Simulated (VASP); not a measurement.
# Sc3H (I4/mmm) in VASP: a series of runs

The runs below take Sc3H through single point, with PBE.

All numbers are computed with VASP 6.6.1; they aren't measurements. Logs are shortened: lines on timing, memory, paths and dates and some standing lists are left out, and cuts for length are marked.

**1. The cell of the first run**

The structure is tetragonal, space group I4/mmm (No. 139). Conventional cell: a = 4.020 Å, b = 4.020 Å, c = 10.108 Å, α = 90.00°, β = 90.00°, γ = 90.00°. Sc (site symmetry 4/mmm) has 4 H at 2.84 Å and 8 Sc at 3.23 Å within 3.7 Å. Within 3.7 Å of Sc (site symmetry -4m2) lie 8 Sc at 2.84 to 3.23 Å and 4 H at 3.23 Å. Within 3.7 Å of H (site symmetry 4/mmm) lie 12 Sc at 2.84 to 3.23 Å.

**2. Single point, PBE**

INCAR reads:

```
SYSTEM = Sc3H
ALGO = Normal
EDIFF = 1E-7
ENCUT = 520
GGA = PE
ISIF = 2
ISMEAR = 0
LASPH = .True.
LCHARG = .False.
LREAL = .False.
LWAVE = .False.
NBANDS = 25
NELM = 100
PREC = Accurate
SIGMA = 0.1
```

KPOINTS reads:

```
k-points
0
Gamma
  16 16 16
  0 0 0
```

POSCAR reads:

```
Sc3H
1.0
   -2.0098209140      2.0098209140      5.0538455132
    2.0098209140     -2.0098209140      5.0538455132
    2.0098209140      2.0098209140     -5.0538455132
Sc H
3 1
Direct
    0.5000000000      0.5000000000      0.0000000000
    0.2500000000      0.7500000000      0.5000000000
    0.7500000000      0.2500000000      0.5000000000
    0.0000000000      0.0000000000      0.0000000000
```

Potentials or basis: VASP PAW PBE potentials, release 64 (Sc_sv, H).

The run is started by

```sh
> cat potpaw_PBE.64/Sc_sv/POTCAR potpaw_PBE.64/H/POTCAR > POTCAR
> mpirun -np 1 vasp_std > vasp.out
```

OUTCAR:

```text
SYSTEM = Sc3H
   EDIFF = 1E-7
   ENCUT = 520
   GGA = PE
   ISIF = 2
   ISMEAR = 0
   LASPH = .True.
   LREAL = .False.
   NELM = 100
   PREC = Accurate

 ion  position               nearest neighbor table
   1  0.500  0.500  0.000-   2 3.23   3 3.23   2 3.23   3 3.23   2 3.23   3 3.23   2 3.23   3 3.23

   2  0.250  0.750  0.500-   3 2.84   3 2.84   3 2.84   3 2.84   1 3.23   1 3.23   1 3.23   1 3.23

   3  0.750  0.250  0.500-   2 2.84   2 2.84   2 2.84   2 2.84   1 3.23   1 3.23   1 3.23   1 3.23

   4  0.000  0.000  0.000-

  LATTYP: Found a body centered tetragonal cell.
 ALAT       =     4.0196418280
 C/A-ratio  =     2.5145750440

  Lattice vectors:

 A1 = (  -2.0098209140,   2.0098209140,   5.0538455132)
 A2 = (   2.0098209140,  -2.0098209140,   5.0538455132)
 A3 = (   2.0098209140,   2.0098209140,  -5.0538455132)

Analysis of symmetry for initial positions (statically):
=====================================================================
 Subroutine PRICEL returns:
 Original cell was already a primitive cell.

 Routine SETGRP: Setting up the symmetry group for a
 body centered tetragonal supercell.

 Subroutine GETGRP returns: Found 16 space group operations
 (whereof 16 operations were pure point group operations)
 out of a pool of 16 trial point group operations.

The static configuration has the point symmetry D_4h.

Analysis of symmetry for dynamics (positions and initial velocities):
=====================================================================
 Subroutine PRICEL returns:
 Original cell was already a primitive cell.

 Routine SETGRP: Setting up the symmetry group for a
 body centered tetragonal supercell.

 Subroutine GETGRP returns: Found 16 space group operations
 (whereof 16 operations were pure point group operations)
 out of a pool of 16 trial point group operations.

The dynamic configuration has the point symmetry D_4h.

 Subroutine INISYM returns: Found 16 space group operations
 (whereof 16 operations are pure point group operations),
 and found     1 'primitive' translations

----------------------------------------------------------------------------------------

                                     Primitive cell

  volume of cell :      81.6576

  direct lattice vectors                    reciprocal lattice vectors
    -2.009820914  2.009820914  5.053845513     0.000000000  0.248778384  0.098934564
     2.009820914 -2.009820914  5.053845513     0.248778384  0.000000000  0.098934564
     2.009820914  2.009820914 -5.053845513     0.248778384  0.248778384  0.000000000

  length of vectors
     5.798285495  5.798285495  5.798285495     0.267728841  0.267728841  0.351825765

  position of ions in fractional coordinates (direct lattice)
     0.500000000  0.500000000  0.000000000
     0.250000000  0.750000000  0.500000000
     0.750000000  0.250000000  0.500000000
     0.000000000  0.000000000  0.000000000

  ion indices of the primitive-cell ions
   primitive index   ion index
                 1           1
                 2           2
                 3           3
                 4           4

----------------------------------------------------------------------------------------

 KPOINTS: k-points

Automatic generation of k-mesh.
 Grid dimensions read from file:
 generate k-points for:   16   16   16

 Generating k-lattice:

  Cartesian coordinates                     Fractional coordinates (reciprocal lattice)
     0.000000000  0.015548649  0.006183410     0.062500000  0.000000000  0.000000000
     0.015548649  0.000000000  0.006183410     0.000000000  0.062500000  0.000000000
     0.015548649  0.015548649  0.000000000     0.000000000  0.000000000  0.062500000

  Length of vectors
     0.016733053  0.016733053  0.021989110

  Shift w.r.t. Gamma in fractional coordinates (k-lattice)
     0.000000000  0.000000000  0.000000000

 Subroutine IBZKPT returns following result:
 ===========================================

 Found    349 irreducible k-points:

 Following reciprocal coordinates:
            Coordinates               Weight
  0.000000  0.000000  0.000000      1.000000
  0.062500  0.000000 -0.000000      8.000000
  0.125000  0.000000 -0.000000      8.000000
  0.187500  0.000000  0.000000      8.000000
  0.250000  0.000000 -0.000000      8.000000
  0.312500  0.000000  0.000000      8.000000
[... 16 lines left out ...]
 -0.125000  0.062500  0.000000     16.000000
 -0.062500  0.062500  0.000000      4.000000
 [... further k-points ...]
   k-points           NKPTS =    349   k-points in BZ     NKDIM =    349   number of bands    NBANDS=     25
   number of dos      NEDOS =    301   number of ions     NIONS =      4
   total plane-waves  NPLWV = 110592
   dimension x,y,z NGX =    48 NGY =   48 NGZ =   48
   dimension x,y,z NGXF=    96 NGYF=   96 NGZF=   96
   ions per type =               3   1
   NGX,Y,Z   is equivalent  to a cutoff of  13.76, 13.76, 13.76 a.u.
   NGXF,Y,Z  is equivalent  to a cutoff of  27.52, 27.52, 27.52 a.u.
 SYSTEM =  Sc3H
   PREC   = accura    normal or accurate (medium, high low for compatibility)
   ISTART =      0    job   : 0-new  1-cont  2-samecut
   ICHARG =      2    charge: 1-file 2-atom 10-const
   ISPIN  =      1    spin polarized calculation?
   LNONCOLLINEAR =      F non collinear calculations
   LSORBIT =      F    spin-orbit coupling
   LASPH  =      T    aspherical Exc in radial PAW
   ENCUT  =  520.0 eV  38.22 Ry    6.18 a.u.  10.78 10.78 10.78*2*pi/ulx,y,z
   NELM   =    100;   NELMIN=  2; NELMDL= -5     # of ELM steps
   EDIFF  = 0.1E-06   stopping-criterion for ELM
   LREAL  =      F    real-space projection
   EDIFFG = 0.1E-05   stopping-criterion for IOM
   NSW    =      0    number of steps for IOM
   IBRION =     -1    ionic relax: 0-MD 1-quasi-New 2-CG
   NFREE  =      0    steps in history (QN), initial steepest desc. (CG)
   ISIF   =      2    stress and relaxation
   ISYM   =      2    0-nonsym 1-usesym 2-fastsym
   POTIM  = 0.5000    time-step for ionic-motion
   TEBEG  =    0.0;   TEEND  =   0.0 temperature during run
   PSTRESS=    0.0 pullay stress
   NELECT =      34.0000    total number of electrons
   NUPDOWN=      -1.0000    fix difference up-down
   EMIN   =  10.00;   EMAX   =-10.00  energy-range for DOS
   EFERMI =   0.00;   METHOD = LEGACY
   ISMEAR =     0;   SIGMA  =   0.10  broadening in eV -4-tet -1-fermi 0-gaus
   EFERMI_NEDOS =   21; number of points for ismear=-14 and -15
   IALGO  =     38    algorithm
   IMIX   =      4    mixing-type and parameters
     AMIX     =   0.40;   BMIX     =  1.00
     AMIX_MAG =   1.60;   BMIX_MAG =  1.00
  volume/ion in A,a.u.               =      20.41       137.76
  Fermi-wavevector in a.u.,A,eV,Ry     =   1.222463  2.310119 20.332748  1.494415
  Thomas-Fermi vector in A             =   2.357608
   LORBIT       =      0    0 simple, 1 ext, 2 COOP (PROOUT), +10 PAW based schemes
   GGA     = PE    functional components
   LHFCALC =     F    Hartree Fock is set to
   AEXX    =    0.0000 exact exchange contribution
   IVDW    =     0    specifies the selected vdW correction
   LEPSILON=     F    determine dielectric tensor
   LRPA    =     F    only Hartree local field effects (RPA)
 non-spin polarized calculation
 Gauss-broadening in eV      SIGMA  =   0.10
  energy-cutoff  :      520.00
  volume of cell :       81.66
 maximum number of plane-waves:      2230
 NGX is ok and might be reduce to    48

 number of electron      33.9999998 magnetization

 Free energy of the ion-electron system (eV)
  ---------------------------------------------------
  ext. energy  EPLUGINS =         0.00000000
  ---------------------------------------------------
  free energy    TOTEN  =       -19.74342739 eV

  energy without entropy =      -19.72236027  energy(sigma->0) =      -19.73289383

 E-fermi :   3.3956     XC(G=0):  -9.6011

 val. band max:        3.3954176861   @ k =  -0.4375  -0.4375   0.3125
 cond. band min:       3.3967393078   @ k =  -0.3125   0.3750   0.0625
 fundamental gap:      0.0013216217
 Fermi energy:         3.3956422895

 k-point     1 :       0.0000    0.0000    0.0000
  band No.  band energies     occupation
      1     -46.3659      2.00000
      2     -46.0009      2.00000
      3     -45.8076      2.00000
      4     -25.0317      2.00000
      5     -25.0317      2.00000
      6     -25.0029      2.00000
[... 17 lines left out ...]
     24       5.7010      0.00000
     25       6.1145      0.00000

 k-point     2 :       0.0625    0.0000   -0.0000
  band No.  band energies     occupation
      1     -46.3658      2.00000
      2     -45.9991      2.00000
      3     -45.8095      2.00000
      4     -25.0333      2.00000
      5     -25.0319      2.00000
      6     -25.0020      2.00000
[... 17 lines left out ...]
     24       5.6926      0.00000
     25       6.1467      0.00000

 k-point     3 :       0.1250    0.0000   -0.0000
  band No.  band energies     occupation
      1     -46.3654      2.00000
      2     -45.9937      2.00000
      3     -45.8150      2.00000
      4     -25.0379      2.00000
      5     -25.0325      2.00000
      6     -24.9988      2.00000
[... 17 lines left out ...]
     24       5.6683      0.00000
     25       6.2599      0.00000

 k-point     4 :       0.1875    0.0000    0.0000
  band No.  band energies     occupation
      1     -46.3648      2.00000
      2     -45.9850      2.00000
      3     -45.8240      2.00000
      4     -25.0445      2.00000
      5     -25.0332      2.00000
      6     -24.9920      2.00000
[... 17 lines left out ...]
     24       5.6296      0.00000
     25       6.1778      0.00000

 k-point     5 :       0.2500    0.0000   -0.0000
  band No.  band energies     occupation
      1     -46.3642      2.00000
      2     -45.9731      2.00000
      3     -45.8360      2.00000
      4     -25.0520      2.00000
      5     -25.0337      2.00000
      6     -24.9814      2.00000
[... 17 lines left out ...]
     24       5.5742      0.00000
     25       6.0249      0.00000

 k-point     6 :       0.3125    0.0000    0.0000
  band No.  band energies     occupation
      1     -46.3635      2.00000
      2     -45.9586      2.00000
      3     -45.8508      2.00000
      4     -25.0595      2.00000
      5     -25.0340      2.00000
      6     -24.9680      2.00000
[... 17 lines left out ...]
     24       5.5447      0.00000
     25       5.9138      0.00000
[... 393 lines left out ...]
 k-point    21 :      -0.2500    0.0625    0.0000
  band No.  band energies     occupation
      1     -46.3642      2.00000
      2     -45.9717      2.00000
      3     -45.8373      2.00000
      4     -25.0511      2.00000
      5     -25.0341      2.00000
      6     -24.9893      2.00000
[... 17 lines left out ...]
     24       5.5810      0.00000
     25       6.0565      0.00000

 k-point    22 :      -0.1875    0.0625   -0.0000
  band No.  band energies     occupation
      1     -46.3648      2.00000
      2     -45.9833      2.00000
      3     -45.8255      2.00000
      4     -25.0436      2.00000
      5     -25.0335      2.00000
      6     -24.9979      2.00000
[... 17 lines left out ...]
     24       5.6098      0.00000
     25       6.2099      0.00000

 k-point    23 :      -0.1250    0.0625    0.0000
  band No.  band energies     occupation
      1     -46.3654      2.00000
      2     -45.9919      2.00000
      3     -45.8167      2.00000
      4     -25.0373      2.00000
      5     -25.0330      2.00000
      6     -25.0022      2.00000
[... 17 lines left out ...]
     24       5.6511      0.00000
     25       6.2053      0.00000

 k-point    24 :      -0.0625    0.0625    0.0000
  band No.  band energies     occupation
      1     -46.3657      2.00000
      2     -45.9972      2.00000
      3     -45.8113      2.00000
      4     -25.0335      2.00000
      5     -25.0325      2.00000
      6     -25.0031      2.00000
[... 17 lines left out ...]
     24       5.6827      0.00000
     25       6.1830      0.00000

 [... further k-points ...]

------------------------ aborting loop because EDIFF is reached ----------------------------------------

  FORCE on cell =-STRESS in cart. coord.  units (eV):
  Direction    XX          YY          ZZ          XY          YZ          ZX
  --------------------------------------------------------------------------------------
  -------------------------------------------------------------------------------------
  Total        0.0097321      0.0097321     -0.0063013      0.0000000      0.0000000      0.0000000
  in kB        0.1909508      0.1909508     -0.1236352      0.0000000      0.0000000      0.0000000
  external PRESSURE =       0.0860888 kB  Pullay stress =       0.0000000 kB

 VOLUME and BASIS-vectors are now :
 -----------------------------------------------------------------------------
  energy-cutoff  :      520.00
  volume of cell :       81.66
      direct lattice vectors                 reciprocal lattice vectors
    -2.009820914  2.009820914  5.053845513     0.000000000  0.248778384  0.098934564
     2.009820914 -2.009820914  5.053845513     0.248778384  0.000000000  0.098934564
     2.009820914  2.009820914 -5.053845513     0.248778384  0.248778384  0.000000000

 POSITION                                       TOTAL-FORCE (eV/Angst)
 -----------------------------------------------------------------------------------
      0.00000      0.00000      5.05385        -0.000000     -0.000000     -0.000000
      2.00982      0.00000      2.52692         0.000000      0.000000      0.000000
      0.00000      2.00982      2.52692         0.000000     -0.000000      0.000000
      0.00000      0.00000      0.00000        -0.000000     -0.000000     -0.000000
 -----------------------------------------------------------------------------------
    total drift:                                0.000000     -0.000000      0.000000

  FREE ENERGIE OF THE ION-ELECTRON SYSTEM (eV)
  ---------------------------------------------------
  free  energy   TOTEN  =       -19.7434273879 eV

  energy  without entropy=      -19.7223602742  energy(sigma->0) =      -19.73289383
```

Run time: 24 min. Hardware: 1 thread of Intel Xeon Platinum 8488C (Sapphire Rapids), shared host; peak memory 0.74 GiB.

Results:

| Quantity | Value |
| --- | --- |
| Free energy | -19.7434 eV |
| Pressure | 0.0 GPa |
| Band gap on the k mesh | zero (bands 17 and 18 overlap by 0.66 eV) |

**3. Single point, PBE**

This run uses another cell than the first one, of 16.07 Å³/atom.

INCAR reads:

```
ALGO     = Normal         # electronic algorithm
EDIFF    = 1E-6           # SCF threshold, eV
ENCUT    = 500            # plane-wave cutoff, eV
GGA      = PE             # functional
GGA_COMPAT= F            
ISIF     = 2              # what is computed and relaxed
ISMEAR   = 0              # smearing method
LASPH    = T              # aspherical terms in the spheres
LCHARG   = F              # write CHGCAR
LREAL    = F              # projectors in reciprocal space
LWAVE    = F              # write WAVECAR
NBANDS   = 25             # bands
NELM     = 120            # most SCF steps
PREC     = Accurate       # precision mode
SIGMA    = 0.1            # smearing width, eV
```

KPOINTS reads:

```
k-points
0
Gamma
  6 6 6
```

POSCAR reads:

```
Sc3H
1.0
   -1.9302913972      1.9302913972      4.3118197443
    1.9302913972     -1.9302913972      4.3118197443
    1.9302913972      1.9302913972     -4.3118197443
Sc H
3 1
Direct
    0.5000000000      0.5000000000      0.0000000000
    0.2500000000      0.7500000000      0.5000000000
    0.7500000000      0.2500000000      0.5000000000
    0.0000000000      0.0000000000      0.0000000000
```

Potentials or basis: VASP PAW PBE potentials, release 64 (Sc_sv, H).

The run is started by

```sh
> cat potpaw_PBE.64/Sc_sv/POTCAR potpaw_PBE.64/H/POTCAR > POTCAR
> mpirun -np 1 vasp_std > vasp.out
```

OUTCAR:

```text
EDIFF = 1E-6
   ENCUT = 500
   GGA = PE
   ISIF = 2
   ISMEAR = 0
   LASPH = T
   LREAL = F
   NELM = 120
   PREC = Accurate

 ion  position               nearest neighbor table
   1  0.500  0.500  0.000-   2 2.89   3 2.89   2 2.89   3 2.89   2 2.89   3 2.89   2 2.89   3 2.89

   2  0.250  0.750  0.500-   3 2.73   3 2.73   3 2.73   3 2.73   1 2.89   1 2.89   1 2.89   1 2.89

   3  0.750  0.250  0.500-   2 2.73   2 2.73   2 2.73   2 2.73   1 2.89   1 2.89   1 2.89   1 2.89

[... 873 lines left out ...]

  FORCE on cell =-STRESS in cart. coord.  units (eV):
  Direction    XX          YY          ZZ          XY          YZ          ZX
  --------------------------------------------------------------------------------------
  -------------------------------------------------------------------------------------
  Total        5.3181066      5.3181066      7.5661175      0.0000000     -0.0000000      0.0000000
  in kB      132.5871034    132.5871034    188.6328507      0.0000000     -0.0000000      0.0000000
  external PRESSURE =     151.2690192 kB  Pullay stress =       0.0000000 kB

 VOLUME and BASIS-vectors are now :
 -----------------------------------------------------------------------------
  energy-cutoff  :      500.00
  volume of cell :       64.26
      direct lattice vectors                 reciprocal lattice vectors
    -1.930291397  1.930291397  4.311819744     0.000000000  0.259028249  0.115960321
     1.930291397 -1.930291397  4.311819744     0.259028249  0.000000000  0.115960321
     1.930291397  1.930291397 -4.311819744     0.259028249  0.259028249  0.000000000

 POSITION                                       TOTAL-FORCE (eV/Angst)
 -----------------------------------------------------------------------------------
      0.00000      0.00000      4.31182        -0.000000      0.000000      0.000000
      1.93029     -0.00000      2.15591         0.000000     -0.000000     -0.000000
     -0.00000      1.93029      2.15591        -0.000000     -0.000000      0.000000
      0.00000      0.00000      0.00000        -0.000000      0.000000      0.000000
 -----------------------------------------------------------------------------------
    total drift:                               -0.000000     -0.000000      0.000000

  FREE ENERGIE OF THE ION-ELECTRON SYSTEM (eV)
  ---------------------------------------------------
  free  energy   TOTEN  =       -18.9007391591 eV

  energy  without entropy=      -18.8783464966  energy(sigma->0) =      -18.88954283
```

stdout:

```text
POSCAR found type information on POSCAR ScH
 POSCAR found :  2 types and       4 ions
 scaLAPACK will be used
 LDA part: xc-table for (Slater+PW92), standard interpolation
 POSCAR, INCAR and KPOINTS ok, starting setup
 FFT: planning ... GRIDC
 FFT: planning ... GRID_SOFT
 FFT: planning ... GRID
 WAVECAR not read
 entering main loop
```

Wall time 81 s (1 thread of Intel Xeon 8481C, shared host); peak memory 0.25 GiB.

Results:

```yaml
Free_energy: -18.9007 eV
Pressure: 15.1 GPa
Band_gap_on_the_k_mesh: zero (bands 17 and 18 overlap by 0.93 eV)
```

Levels at points of the mesh, in eV from the Fermi level:
```tsv
k point	band 13	band 14	band 15	band 16	band 17	band 18	band 19	band 20	band 21	band 22
(0.00, 0.00, 0.00)	-6.66	-2.38	-1.78	-0.54	0.37	0.37	0.52	1.30	1.30	1.98
(0.50, 0.00, 0.00)	-4.80	-2.56	-0.82	-0.52	-0.24	0.21	0.67	1.66	1.72	1.80
(0.50, 0.50, 0.00)	-4.71	-1.18	-1.13	-1.10	-0.22	0.60	1.08	1.32	1.62	1.77
(0.50, 0.50, 0.50)	-5.50	-3.36	-2.41	-0.73	-0.56	-0.56	-0.28	1.48	2.59	3.15
```

Caveat: the stress differs along the axes, from 13 to 19 GPa.

The gap in the log of VASP goes by the Fermi energy; the results here count the filled bands.